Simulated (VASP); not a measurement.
Input of a VASP 6.6.1 run:

The input INCAR:

```
PREC = Accurate
ENCUT = 500
EDIFF = 1E-6
ISMEAR = -1
SIGMA = 0.05
LREAL = False
LASPH = True
NELM = 120
ALGO = Normal
ISIF = 2
LWAVE = False
LCHARG = True
LELF = True
LVHAR = True
NBANDS = 16
GGA_COMPAT = False
```

File KPOINTS:

```
regular mesh
0
Gamma
  7 7 7
```

Contents of POSCAR:

```
AgI
1.0
    0.0000000000      3.2999768998      3.2999768998
    3.2999768998      0.0000000000      3.2999768998
    3.2999768998      3.2999768998      0.0000000000
I Ag
1 1
Direct
    0.7500000000      0.7500000000      0.7500000000
    0.0000000000      0.0000000000      0.0000000000
```

Potentials or basis: VASP PAW LDA potentials, release 64 (I, Ag).

Command:

```sh
$ cat potpaw_LDA.64/I/POTCAR potpaw_LDA.64/Ag/POTCAR > POTCAR
$ mpirun -np 1 vasp_std > vasp.out
```

Q: What does it give for the band gap on the k mesh?

A: 1.09 eV, direct.

Q: Estimate the pressure.

A: -3.5 GPa.

Caveat: spin-orbit coupling is left out, which moves the levels of the heavy elements. As with any semilocal functional, this LDA gap is likely too small.

Cost: the LDA single point behind this (2 atoms in its input) took 21 s on one MPI rank of Intel Xeon Platinum 8375C (Ice Lake). The host was shared, so the time is rough.
